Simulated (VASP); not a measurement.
# Y (P6_3/mmc) in VASP: further runs

Runs on Y. Level: LDA. Tasks: single point.

All numbers are computed with VASP 6.6.1; they aren't measurements. Logs are shortened: lines on timing, memory, paths and dates and some standing lists are left out, and cuts for length are marked.

### 1 The cell of the first run

The structure is hexagonal, space group P6_3/mmc (No. 194). Conventional cell: a = 3.539 Å, b = 3.539 Å, c = 5.525 Å, α = 90.00°, β = 90.00°, γ = 120.00°. Within 4.5 Å of Y (site symmetry -6m2) lie 12 Y at 3.44 to 3.54 Å.

### 2 Single point, LDA

INCAR reads:

```
SYSTEM = Y
PREC     = Accurate       ! precision mode
ENCUT    = 520            ! plane-wave cutoff, eV
EDIFF    = 1E-7           ! SCF threshold, eV
ISMEAR   = 1              ! smearing method
SIGMA    = 0.03           ! smearing width, eV
LREAL    = .False.        ! projectors in reciprocal space
LASPH    = .True.         ! aspherical terms in the spheres
NELM     = 100            ! most SCF steps
ALGO     = Normal         ! electronic algorithm
ISIF     = 2              ! what is computed and relaxed
LWAVE    = .False.        ! write WAVECAR
LCHARG   = .False.        ! write CHGCAR
NBANDS   = 18             ! bands
```

KPOINTS reads:

```
Automatic mesh
0
Gamma
  10 10 6
  0 0 0
```

POSCAR reads:

```
Y
1.0
    3.5392700426      0.0000000000      0.0000000000
   -1.7696350213      3.0650977678      0.0000000000
    0.0000000000      0.0000000000      5.5248319794
Y
2
Direct
    0.3333333333      0.6666666667      0.2500000000
    0.6666666667      0.3333333333      0.7500000000
```

Potentials or basis: VASP PAW LDA potentials, release 64 (Y_sv).

Started as:

```
> cat potpaw_LDA.64/Y_sv/POTCAR > POTCAR
> mpirun -np 1 vasp_std > vasp.out
```

OUTCAR:

```text
SYSTEM = Y
   PREC = Accurate
   ENCUT = 520
   EDIFF = 1E-7
   ISMEAR = 1
   LREAL = .False.
   LASPH = .True.
   NELM = 100
   ISIF = 2

 ion  position               nearest neighbor table
   1  0.333  0.667  0.250-   2 3.44   2 3.44   2 3.44   2 3.44   2 3.44   2 3.44
   2  0.667  0.333  0.750-   1 3.44   1 3.44   1 3.44   1 3.44   1 3.44   1 3.44

  LATTYP: Found a hexagonal cell.
 ALAT       =     3.5392700426
 C/A-ratio  =     1.5610088840

  Lattice vectors:

 A1 = (   3.5392700426,   0.0000000000,   0.0000000000)
 A2 = (  -1.7696350213,   3.0650977678,   0.0000000000)
 A3 = (   0.0000000000,   0.0000000000,   5.5248319794)

Analysis of symmetry for initial positions (statically):
=====================================================================
 Subroutine PRICEL returns:
 Original cell was already a primitive cell.

 Routine SETGRP: Setting up the symmetry group for a
 hexagonal supercell.

 Subroutine GETGRP returns: Found 24 space group operations
 (whereof 12 operations were pure point group operations)
 out of a pool of 24 trial point group operations.

The static configuration has the point symmetry D_3d.
 The point group associated with its full space group is D_6h.

Analysis of symmetry for dynamics (positions and initial velocities):
=====================================================================
 Subroutine PRICEL returns:
 Original cell was already a primitive cell.

 Routine SETGRP: Setting up the symmetry group for a
 hexagonal supercell.

 Subroutine GETGRP returns: Found 24 space group operations
 (whereof 12 operations were pure point group operations)
 out of a pool of 24 trial point group operations.

The dynamic configuration has the point symmetry D_3d.
 The point group associated with its full space group is D_6h.

 Subroutine INISYM returns: Found 24 space group operations
 (whereof 12 operations are pure point group operations),
 and found     1 'primitive' translations

----------------------------------------------------------------------------------------

                                     Primitive cell

  volume of cell :      59.9345

  direct lattice vectors                    reciprocal lattice vectors
     3.539270043  0.000000000  0.000000000     0.282544137  0.163126934  0.000000000
    -1.769635021  3.065097768  0.000000000     0.000000000  0.326253867  0.000000000
     0.000000000  0.000000000  5.524831979     0.000000000  0.000000000  0.181000980

  length of vectors
     3.539270043  3.539270043  5.524831979     0.326253867  0.326253867  0.181000980

  position of ions in fractional coordinates (direct lattice)
     0.333333333  0.666666667  0.250000000
     0.666666667  0.333333333  0.750000000

  ion indices of the primitive-cell ions
   primitive index   ion index
                 1           1
                 2           2

----------------------------------------------------------------------------------------

 KPOINTS: Automatic mesh

Automatic generation of k-mesh.
 Grid dimensions read from file:
 generate k-points for:   10   10    6

 Generating k-lattice:

  Cartesian coordinates                     Fractional coordinates (reciprocal lattice)
     0.028254414  0.016312693  0.000000000     0.100000000  0.000000000  0.000000000
     0.000000000  0.032625387  0.000000000     0.000000000  0.100000000  0.000000000
     0.000000000  0.000000000  0.030166830     0.000000000  0.000000000  0.166666667

  Length of vectors
     0.032625387  0.032625387  0.030166830

  Shift w.r.t. Gamma in fractional coordinates (k-lattice)
     0.000000000  0.000000000  0.000000000

 Subroutine IBZKPT returns following result:
 ===========================================

 Found     56 irreducible k-points:

 Following reciprocal coordinates:
            Coordinates               Weight
  0.000000  0.000000  0.000000      1.000000
  0.100000  0.000000  0.000000      6.000000
  0.200000  0.000000  0.000000      6.000000
  0.300000  0.000000  0.000000      6.000000
  0.400000 -0.000000  0.000000      6.000000
  0.500000  0.000000  0.000000      3.000000
[... 16 lines left out ...]
  0.300000  0.100000  0.166667     24.000000
  0.400000  0.100000  0.166667     24.000000
 [... further k-points ...]
   k-points           NKPTS =     56   k-points in BZ     NKDIM =     56   number of bands    NBANDS=     18
   number of dos      NEDOS =    301   number of ions     NIONS =      2
   total plane-waves  NPLWV =  32928
   dimension x,y,z NGX =    28 NGY =   28 NGZ =   42
   dimension x,y,z NGXF=    56 NGYF=   56 NGZF=   84
   ions per type =               2
   NGX,Y,Z   is equivalent  to a cutoff of  13.15, 13.15, 12.64 a.u.
   NGXF,Y,Z  is equivalent  to a cutoff of  26.30, 26.30, 25.28 a.u.
 SYSTEM =  Y
   PREC   = accura    normal or accurate (medium, high low for compatibility)
   ISTART =      0    job   : 0-new  1-cont  2-samecut
   ICHARG =      2    charge: 1-file 2-atom 10-const
   ISPIN  =      1    spin polarized calculation?
   LNONCOLLINEAR =      F non collinear calculations
   LSORBIT =      F    spin-orbit coupling
   LASPH  =      T    aspherical Exc in radial PAW
   ENCUT  =  520.0 eV  38.22 Ry    6.18 a.u.   6.58  6.58 10.27*2*pi/ulx,y,z
   NELM   =    100;   NELMIN=  2; NELMDL= -5     # of ELM steps
   EDIFF  = 0.1E-06   stopping-criterion for ELM
   LREAL  =      F    real-space projection
   EDIFFG = 0.1E-05   stopping-criterion for IOM
   NSW    =      0    number of steps for IOM
   IBRION =     -1    ionic relax: 0-MD 1-quasi-New 2-CG
   NFREE  =      0    steps in history (QN), initial steepest desc. (CG)
   ISIF   =      2    stress and relaxation
   ISYM   =      2    0-nonsym 1-usesym 2-fastsym
   POTIM  = 0.5000    time-step for ionic-motion
   TEBEG  =    0.0;   TEEND  =   0.0 temperature during run
   PSTRESS=    0.0 pullay stress
   NELECT =      22.0000    total number of electrons
   NUPDOWN=      -1.0000    fix difference up-down
   EMIN   =  10.00;   EMAX   =-10.00  energy-range for DOS
   EFERMI =   0.00;   METHOD = LEGACY
   ISMEAR =     1;   SIGMA  =   0.03  broadening in eV -4-tet -1-fermi 0-gaus
   EFERMI_NEDOS =   21; number of points for ismear=-14 and -15
   IALGO  =     38    algorithm
   IMIX   =      4    mixing-type and parameters
     AMIX     =   0.40;   BMIX     =  1.00
     AMIX_MAG =   1.60;   BMIX_MAG =  1.00
  volume/ion in A,a.u.               =      29.97       202.23
  Fermi-wavevector in a.u.,A,eV,Ry     =   1.172168  2.215077 18.694117  1.373979
  Thomas-Fermi vector in A             =   2.308601
   LORBIT       =      0    0 simple, 1 ext, 2 COOP (PROOUT), +10 PAW based schemes
   GGA     = CA    functional components
   LHFCALC =     F    Hartree Fock is set to
   AEXX    =    0.0000 exact exchange contribution
   IVDW    =     0    specifies the selected vdW correction
   LEPSILON=     F    determine dielectric tensor
   LRPA    =     F    only Hartree local field effects (RPA)
 non-spin polarized calculation
 Methfessel and Paxton  Order N= 1 SIGMA  =   0.03
  energy-cutoff  :      520.00
  volume of cell :       59.93
 maximum number of plane-waves:      1641
 NGX is ok and might be reduce to    28

 number of electron      22.0000000 magnetization

 Free energy of the ion-electron system (eV)
  ---------------------------------------------------
  ext. energy  EPLUGINS =         0.00000000
  ---------------------------------------------------
  free energy    TOTEN  =       -13.89665368 eV

  energy without entropy =      -13.89623564  energy(sigma->0) =      -13.89651433

 E-fermi :   3.3147     XC(G=0): -10.0054

 val. band max:        3.3103110046   @ k =   0.2000   0.0000   0.3333
 cond. band min:       3.3154102799   @ k =   0.4000   0.2000   0.3333
 fundamental gap:      0.0050992753
 Fermi energy:         3.3146826625

 k-point     1 :       0.0000    0.0000    0.0000
  band No.  band energies     occupation
      1     -38.9615      2.00000
      2     -38.8477      2.00000
      3     -19.4945      2.00000
      4     -18.8421      2.00000
      5     -18.8421      2.00000
      6     -18.7184      2.00000
[... 10 lines left out ...]
     17       6.1752      0.00000
     18       6.1752      0.00000

 k-point     2 :       0.1000    0.0000    0.0000
  band No.  band energies     occupation
      1     -38.9541      2.00000
      2     -38.8452      2.00000
      3     -19.4703      2.00000
      4     -18.8913      2.00000
      5     -18.8589      2.00000
      6     -18.7702      2.00000
[... 10 lines left out ...]
     17       5.9348      0.00000
     18       5.9588      0.00000

 k-point     3 :       0.2000    0.0000    0.0000
  band No.  band energies     occupation
      1     -38.9339      2.00000
      2     -38.8391      2.00000
      3     -19.4023      2.00000
      4     -19.0204      2.00000
      5     -18.9008      2.00000
      6     -18.9004      2.00000
[... 10 lines left out ...]
     17       6.3593      0.00000
     18       6.5293      0.00000

 k-point     4 :       0.3000    0.0000    0.0000
  band No.  band energies     occupation
      1     -38.9069      2.00000
      2     -38.8334      2.00000
      3     -19.3042      2.00000
      4     -19.1803      2.00000
      5     -19.0521      2.00000
      6     -18.9497      2.00000
[... 375 lines left out ...]
      4     -19.0790      2.00000
      5     -19.0357      2.00000
      6     -18.9192      2.00000
[... 10 lines left out ...]
     17       6.8201      0.00000
     18       7.2932      0.00000

 k-point    23 :       0.3000    0.1000    0.1667
  band No.  band energies     occupation
      1     -38.8863      2.00000
      2     -38.8358      2.00000
      3     -19.3226      2.00000
      4     -19.1915      2.00000
      5     -19.0985      2.00000
      6     -18.9770      2.00000
[... 10 lines left out ...]
     17       7.8480      0.00000
     18       8.0827      0.00000

 k-point    24 :       0.4000    0.1000    0.1667
  band No.  band energies     occupation
      1     -38.8681      2.00000
      2     -38.8357      2.00000
      3     -19.3720      2.00000
      4     -19.2425      2.00000
      5     -19.0897      2.00000
      6     -18.9980      2.00000
[... 10 lines left out ...]
     17       8.4644      0.00000
     18       8.7410      0.00000

 [... further k-points ...]
[... 5 lines left out ...]
  --------------------------------------------------------------------------------------
  -------------------------------------------------------------------------------------
  Total        0.0496181      0.0496181     -0.2439097      0.0000000     -0.0000000      0.0000000
  in kB        1.3263984      1.3263984     -6.5202234      0.0000000     -0.0000000      0.0000000
  external PRESSURE =      -1.2891422 kB  Pullay stress =       0.0000000 kB

 VOLUME and BASIS-vectors are now :
 -----------------------------------------------------------------------------
  energy-cutoff  :      520.00
  volume of cell :       59.93
      direct lattice vectors                 reciprocal lattice vectors
     3.539270043  0.000000000  0.000000000     0.282544137  0.163126934  0.000000000
    -1.769635021  3.065097768  0.000000000     0.000000000  0.326253867  0.000000000
     0.000000000  0.000000000  5.524831979     0.000000000  0.000000000  0.181000980

 POSITION                                       TOTAL-FORCE (eV/Angst)
 -----------------------------------------------------------------------------------
     -0.00000      2.04340      1.38121        -0.000000      0.000000      0.000000
      1.76964      1.02170      4.14362         0.000000     -0.000000      0.000000
 -----------------------------------------------------------------------------------
    total drift:                               -0.000000      0.000000     -0.000000

  FREE ENERGIE OF THE ION-ELECTRON SYSTEM (eV)
  ---------------------------------------------------
  free  energy   TOTEN  =       -13.8966536757 eV

  energy  without entropy=      -13.8962356431  energy(sigma->0) =      -13.89651433
```

Run time: 42 s. Hardware: 1 thread of AMD EPYC 7R13 (Zen 3), shared host; peak memory 0.17 GiB.

Results:

```
Free energy            : -13.8967 eV
Pressure               : -0.1 GPa
Band gap on the k mesh : zero (bands 11 and 12 overlap by 1.77 eV)
```

Stress tensor (GPa, compression positive):
```
 0.13  0.00  0.00
 0.00  0.13  0.00
 0.00  0.00 -0.65
```

### 3 Single point, LDA

INCAR reads:

```
PREC = Accurate
ENCUT = 520
EDIFF = 1E-6
ISMEAR = 1
SIGMA = 0.2
LREAL = False
LASPH = True
NELM = 100
ALGO = Normal
ISIF = 2
LWAVE = False
LCHARG = False
NBANDS = 18
```

KPOINTS reads:

```
Automatic mesh
0
Gamma
  10 10 6
```

POSCAR is that of step 2.

Potentials or basis: VASP PAW LDA potentials, release 64 (Y_sv).

Started as:

```
> cat potpaw_LDA.64/Y_sv/POTCAR > POTCAR
> mpirun -np 1 vasp_std > vasp.out
```

Wall time 61 s (1 thread of Intel Xeon 8481C, shared host); peak memory 0.2 GiB.

Results (log left out):

```
Free energy            : -13.8952 eV
Pressure               : -0.2 GPa
Band gap on the k mesh : zero (bands 11 and 12 overlap by 1.77 eV)
```

Stress tensor (GPa, compression positive):
```
-0.06  0.00  0.00
 0.00 -0.06  0.00
 0.00  0.00 -0.48
```

Levels at points of the mesh, in eV from the Fermi level:
| k point | band 8 | band 9 | band 10 | band 11 | band 12 | band 13 | band 14 | band 15 |
| --- | --- | --- | --- | --- | --- | --- | --- | --- |
| (0.00, 0.00, 0.00) | -21.97 | -4.82 | -2.03 | 1.30 | 1.74 | 1.74 | 2.13 | 2.43 |
| (0.50, 0.00, 0.00) | -22.09 | -1.73 | -1.40 | -0.97 | 0.08 | 1.42 | 1.55 | 2.23 |
| (0.00, 0.00, 0.50) | -22.08 | -3.26 | -3.26 | 0.98 | 0.98 | 1.65 | 1.65 | 1.65 |
| (0.50, 0.00, 0.50) | -22.17 | -1.82 | -1.82 | 0.02 | 0.02 | 1.67 | 1.67 | 2.90 |

### 4 Single point, LDA

INCAR reads:

```
PREC = Accurate
ENCUT = 520
EDIFF = 1E-6
ISMEAR = 1
SIGMA = 0.3
LREAL = F
LASPH = T
NELM = 60
ALGO = Normal
ISIF = 2
LWAVE = F
LCHARG = F
NBANDS = 18
```

KPOINTS reads:

```
regular mesh
0
Gamma
  10 10 6
```

POSCAR is that of step 3.

Started as:

```
> cat potpaw_LDA.64/Y_sv/POTCAR > POTCAR
> mpirun -np 1 vasp_std > vasp.out
```

It took 84 s on 1 thread of Intel Xeon 8481C, shared host; peak memory 0.2 GiB.

It converged, with:

```yaml
Free_energy: -13.8970 eV
Pressure: -0.2 GPa
Band_gap_on_the_k_mesh: zero (bands 11 and 12 overlap by 1.77 eV)
```

Stress tensor (GPa, compression positive):
```
-0.14  0.00  0.00
 0.00 -0.14  0.00
 0.00  0.00 -0.31
```

Levels at points of the mesh, in eV from the Fermi level:
| k point | band 9 | band 10 | band 11 | band 12 | band 13 | band 14 |
| --- | --- | --- | --- | --- | --- | --- |
| (0.00, 0.00, 0.00) | -4.81 | -2.02 | 1.31 | 1.76 | 1.76 | 2.14 |
| (0.50, 0.00, 0.00) | -1.72 | -1.38 | -0.96 | 0.09 | 1.44 | 1.56 |
| (0.00, 0.00, 0.50) | -3.25 | -3.25 | 0.99 | 0.99 | 1.66 | 1.66 |
| (0.50, 0.00, 0.50) | -1.81 | -1.81 | 0.03 | 0.03 | 1.68 | 1.68 |

### 5 Single point, LDA

INCAR reads:

```
  PREC = Accurate
  ENCUT = 520
  EDIFF = 1E-6
  ISMEAR = 1
  SIGMA = 0.01
  LREAL = False
  LASPH = True
  NELM = 80
  ALGO = Normal
  ISIF = 2
  LWAVE = False
  LCHARG = True
  LELF = True
  LVHAR = True
  NBANDS = 18
```

KPOINTS is that of step 4.

POSCAR is that of step 4.

Started as:

```
> cat potpaw_LDA.64/Y_sv/POTCAR > POTCAR
> mpirun -np 1 vasp_std > vasp.out
```

Run time: 22 s. Hardware: 1 thread of Intel Xeon 8481C, shared host; peak memory 0.2 GiB.

The run converged. Its results:

```yaml
Free_energy: -13.8964 eV
Pressure: -0.1 GPa
Band_gap_on_the_k_mesh: zero (bands 11 and 12 overlap by 1.77 eV)
```

Stress tensor (GPa, compression positive):
```
 0.16  0.00  0.00
 0.00  0.16  0.00
 0.00  0.00 -0.73
```

Levels at points of the mesh, in eV from the Fermi level:
```tsv
k point	band 7	band 8	band 9	band 10	band 11	band 12	band 13	band 14	band 15	band 16
(0.00, 0.00, 0.00)	-22.03	-21.98	-4.83	-2.04	1.29	1.73	1.73	2.12	2.42	2.42
(0.50, 0.00, 0.00)	-22.19	-22.10	-1.74	-1.41	-0.98	0.07	1.41	1.54	2.22	5.39
(0.00, 0.00, 0.50)	-22.09	-22.09	-3.27	-3.27	0.97	0.97	1.64	1.64	1.64	1.64
(0.50, 0.00, 0.50)	-22.18	-22.18	-1.83	-1.83	0.01	0.01	1.66	1.66	2.89	2.89
```

### 6 Single point, LDA

INCAR reads:

```
SYSTEM = Y
  PREC = Accurate
  ENCUT = 520
  EDIFF = 1E-7
  ISMEAR = 1
  SIGMA = 0.1
  LREAL = .False.
  LASPH = .True.
  NELM = 60
  ALGO = Normal
  ISIF = 2
  LWAVE = .False.
  LCHARG = .False.
  GGA = CA
  NBANDS = 18
```

KPOINTS reads:

```
regular mesh
0
Gamma
  10 10 6
  0 0 0
```

POSCAR is that of step 5.

Potentials or basis: VASP PAW LDA potentials, release 64 (Y_sv).

Started as:

```
> cat potpaw_LDA.64/Y_sv/POTCAR > POTCAR
> mpirun -np 1 vasp_std > vasp.out
```

Run time: 26 s. Hardware: 1 thread of Intel Xeon 8481C, shared host; peak memory 0.2 GiB.

It converged, with:

| Item | Value |
| --- | --- |
| Free energy | -13.8966 eV |
| Pressure | -0.2 GPa |
| Band gap on the k mesh | zero (bands 11 and 12 overlap by 1.77 eV) |

Stress tensor (GPa, compression positive):
```
 0.07  0.00  0.00
 0.00  0.07  0.00
 0.00  0.00 -0.60
```

Levels at points of the mesh, in eV from the Fermi level:
```tsv
k point	band 9	band 10	band 11	band 12	band 13	band 14
(0.00, 0.00, 0.00)	-4.84	-2.05	1.28	1.72	1.72	2.11
(0.50, 0.00, 0.00)	-1.75	-1.42	-0.99	0.06	1.41	1.53
(0.00, 0.00, 0.50)	-3.28	-3.28	0.96	0.96	1.63	1.63
(0.50, 0.00, 0.50)	-1.84	-1.84	0.00	0.00	1.65	1.65
```

### 7 Summary

```csv
smearing,gap on the mesh (eV),pressure (GPa)
methfessel-paxton 0.03 eV,none,-0.1
methfessel-paxton 0.2 eV,none,-0.2
methfessel-paxton 0.3 eV,none,-0.2
methfessel-paxton 0.01 eV,none,-0.1
methfessel-paxton 0.1 eV,none,-0.2
```

Alike in all rows: task single point; level LDA; potentials or basis VASP PAW LDA potentials, release 64 (Y_sv); no spin polarisation; cell as given; k mesh 10 × 10 × 6; cutoff (eV) 520.

Absolute energies hang on the potentials; compare differences alone.

The gap in the log of VASP goes by the Fermi energy; the results here count the filled bands.